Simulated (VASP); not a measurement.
# Ta (Pm-3m) in VASP: a series of runs, part 2 of 2

VASP 6.6.1. Earlier steps stand in the parts before.

**3. Relaxation of cell and atoms, PBEsol**

The input, INCAR:

```
SYSTEM = Ta
ALGO = Normal
EDIFF = 1E-7
EDIFFG = -0.01
ENCUT = 500
GGA = PS
GGA_COMPAT = .FALSE.
IBRION = 2
ISIF = 3
ISMEAR = -1
LASPH = .TRUE.
LCHARG = .FALSE.
LREAL = .FALSE.
LWAVE = .FALSE.
NELM = 120
NELMIN = 4
NSW = 50
PREC = Accurate
SIGMA = 0.1
```

The input, KPOINTS:

```
k-points
0
G
  15 15 15
  0 0 0
```

The input, POSCAR:

```
Ta
1.0
    2.7100000000      0.0000000000      0.0000000000
    0.0000000000      2.7100000000      0.0000000000
    0.0000000000      0.0000000000      2.7100000000
Ta
1
Direct
    0.0000000000      0.0000000000      0.0000000000
```

Potentials or basis: VASP PAW PBE potentials, release 64 (Ta_pv).

Launch:

```
cat potpaw_PBE.64/Ta_pv/POTCAR > POTCAR
mpirun -np 1 vasp_std > vasp.out
```

Run time: 24 s. Hardware: 1 thread of Intel Xeon (Emerald Rapids), shared host; peak memory 0.14 GiB.

Results (log left out):

```
Free energy                           : -11.4059 eV
Relaxed volume                        : 19.96 Å³/atom
Relaxed cell                          : a = 2.713 Å, b = 2.713 Å, c = 2.713 Å, α = 90.00°, β = 90.00°, γ = 90.00°
Space group after relaxing (to 0.1 Å) : Pm-3m (No. 221)
Energy gained by relaxing             : 0.1 meV/atom
Ionic steps                           : 3
Pressure after relaxing               : 0.0 GPa
Band gap on the k mesh                : zero (an odd number of electrons rules out a gap without spin polarisation)
```

Final structure:
```yaml
crystal:
  lattice:
    - [2.71275, 0.00000, 0.00000]
    - [0.00000, 2.71275, 0.00000]
    - [0.00000, 0.00000, 2.71275]
  atoms:
    - { symbol: Ta, position: [0.00000, 0.00000, 0.00000] }
```

Levels at points of the mesh, in eV from the Fermi level:
```tsv
k point	band 2	band 3	band 4	band 5	band 6	band 7	band 8	band 9
(0.00, 0.00, 0.00)	-33.25	-33.25	-7.37	-2.68	-2.68	6.37	6.37	6.37
```

Caveat: the PAW data sets were made with another functional, which shifts forces and pressure a little; spin-orbit coupling is left out, which moves the levels of the heavy elements.

**4. Single point, PBEsol**

This run uses another cell than the first one, of 16.59 Å³/atom.

The input, INCAR:

```
SYSTEM = Ta
  PREC = Accurate
  ENCUT = 500
  EDIFF = 1E-6
  ISMEAR = -1
  SIGMA = 0.1
  LREAL = .FALSE.
  LASPH = .TRUE.
  NELM = 120
  ALGO = Normal
  ISIF = 2
  LWAVE = .FALSE.
  LCHARG = .FALSE.
  GGA = PS
  NBANDS = 12
  GGA_COMPAT = .FALSE.
```

The input, KPOINTS:

```
regular mesh
0
G
  15 15 15
  0 0 0
```

The input, POSCAR:

```
Ta
1.0
    2.5502573207      0.0000000000      0.0000000000
    0.0000000000      2.5502573207      0.0000000000
    0.0000000000      0.0000000000      2.5502573207
Ta
1
Direct
    0.0000000000      0.0000000000      0.0000000000
```

Potentials or basis: VASP PAW PBE potentials, release 64 (Ta_pv).

Launch:

```
cat potpaw_PBE.64/Ta_pv/POTCAR > POTCAR
mpirun -np 1 vasp_std > vasp.out
```

OUTCAR:

```text
SYSTEM = Ta
   PREC = Accurate
   ENCUT = 500
   EDIFF = 1E-6
   ISMEAR = -1
   LREAL = .FALSE.
   LASPH = .TRUE.
   NELM = 120
   ISIF = 2
   GGA = PS

 ion  position               nearest neighbor table
   1  0.000  0.000  0.000-

  LATTYP: Found a simple cubic cell.
 ALAT       =     2.5502573207

  Lattice vectors:

 A1 = (   2.5502573207,   0.0000000000,   0.0000000000)
 A2 = (   0.0000000000,   2.5502573207,   0.0000000000)
 A3 = (   0.0000000000,   0.0000000000,   2.5502573207)

[... 536 lines left out ...]
     11      20.9599      0.00000
     12      22.9816      0.00000

 [... further k-points ...]

------------------------ aborting loop because EDIFF is reached ----------------------------------------

  FORCE on cell =-STRESS in cart. coord.  units (eV):
  Direction    XX          YY          ZZ          XY          YZ          ZX
  --------------------------------------------------------------------------------------
  -------------------------------------------------------------------------------------
  Total        4.2224780      4.2224780      4.2224780     -0.0000000      0.0000000     -0.0000000
  in kB      407.8739539    407.8739539    407.8739539     -0.0000000      0.0000000     -0.0000000
  external PRESSURE =     407.8739539 kB  Pullay stress =       0.0000000 kB

 VOLUME and BASIS-vectors are now :
 -----------------------------------------------------------------------------
  energy-cutoff  :      500.00
  volume of cell :       16.59
      direct lattice vectors                 reciprocal lattice vectors
     2.550257321  0.000000000  0.000000000     0.392117294  0.000000000  0.000000000
     0.000000000  2.550257321  0.000000000     0.000000000  0.392117294  0.000000000
     0.000000000  0.000000000  2.550257321     0.000000000  0.000000000  0.392117294

 POSITION                                       TOTAL-FORCE (eV/Angst)
 -----------------------------------------------------------------------------------
      0.00000      0.00000      0.00000         0.000000      0.000000      0.000000
 -----------------------------------------------------------------------------------
    total drift:                                0.000000      0.000000      0.000000

  FREE ENERGIE OF THE ION-ELECTRON SYSTEM (eV)
  ---------------------------------------------------
  free  energy   TOTEN  =       -11.0350423786 eV

  energy  without entropy=      -10.9933455432  energy(sigma->0) =      -11.01419396
```

OSZICAR:

```text
N       E                     dE             d eps       ncg     rms          rms(c)
DAV:   1     0.624748981542E+02    0.62475E+02   -0.60268E+03  2888   0.867E+02
DAV:   2    -0.103281043973E+02   -0.72803E+02   -0.70498E+02  3228   0.246E+02
DAV:   3    -0.113248098008E+02   -0.99671E+00   -0.98963E+00  3392   0.272E+01
DAV:   4    -0.113271472696E+02   -0.23375E-02   -0.23374E-02  3108   0.144E+00
DAV:   5    -0.113271532665E+02   -0.59969E-05   -0.59968E-05  3344   0.723E-02    0.170E+01
DAV:   6    -0.111077530555E+02    0.21940E+00   -0.17508E-01  3260   0.408E+00    0.899E+00
DAV:   7    -0.110372286099E+02    0.70524E-01   -0.14697E-01  3264   0.363E+00    0.624E-01
DAV:   8    -0.110350663618E+02    0.21622E-02   -0.54990E-03  3044   0.740E-01    0.528E-02
DAV:   9    -0.110350421552E+02    0.24207E-04   -0.79870E-05  3200   0.976E-02    0.249E-02
DAV:  10    -0.110350423786E+02   -0.22343E-06   -0.22300E-06  3132   0.154E-02
   1 F= -.11035042E+02 E0= -.11014194E+02  d E =-.416968E-01
```

stdout:

```text
POSCAR found type information on POSCAR Ta
 POSCAR found :  1 types and       1 ions
 scaLAPACK will be used
 -----------------------------------------------------------------------------
|                                                                             |
|                                                                             |
|     You enforced a specific xc type in the INCAR file but a different       |
|     I HOPE YOU KNOW WHAT YOU ARE DOING!                                     |
|                                                                             |
 -----------------------------------------------------------------------------

 LDA part: xc-table for (Slater+PW92), standard interpolation
 POSCAR, INCAR and KPOINTS ok, starting setup
 FFT: planning ... GRIDC
 FFT: planning ... GRID_SOFT
 FFT: planning ... GRID
 WAVECAR not read
 entering main loop
```

Wall time 18 s (1 thread of Intel Xeon 8481C, shared host); peak memory 0.14 GiB.

What came out:

```
Free energy            : -11.0350 eV
Pressure               : 40.8 GPa
Band gap on the k mesh : zero (an odd number of electrons rules out a gap without spin polarisation)
```

Levels at points of the mesh, in eV from the Fermi level:
| k point | band 3 | band 4 | band 5 | band 6 | band 7 | band 8 | band 9 | band 10 |
| --- | --- | --- | --- | --- | --- | --- | --- | --- |
| (0.00, 0.00, 0.00) | -32.68 | -8.05 | -3.51 | -3.51 | 7.86 | 7.86 | 7.86 | 14.90 |

Caveat: the cell stands under pressure; the PAW data sets were made with another functional, which shifts forces and pressure a little; spin-orbit coupling is left out, which moves the levels of the heavy elements.

**5. Overview**

```csv
task,cell,gap on the mesh (eV),pressure (GPa)
relaxation of cell and atoms,"relaxed to 60 GPa from a = 2.710 Å, 1 atom",none,60.0
relaxation of cell and atoms,"relaxed from a = 2.710 Å, 1 atom",none,0.0
single point,"a = 2.550 Å, 1 atom",none,40.8
```

Alike in all rows: level PBEsol; potentials or basis VASP PAW PBE potentials, release 64 (Ta_pv); no spin polarisation; k mesh 15 × 15 × 15; cutoff (eV) 500; smearing fermi-dirac 0.1 eV.

Caveats: the PAW data sets were made with another functional, which shifts forces and pressure a little; spin-orbit coupling is left out, which moves the levels of the heavy elements; the cell is relaxed towards a set pressure, so the run minimises the enthalpy, not the energy (at least some runs); the volume moved by over 15 % at a fixed basis, so the end points are rough (at least some runs); the cell stands under pressure (at least some runs).

Absolute energies hang on the potentials; compare differences alone.
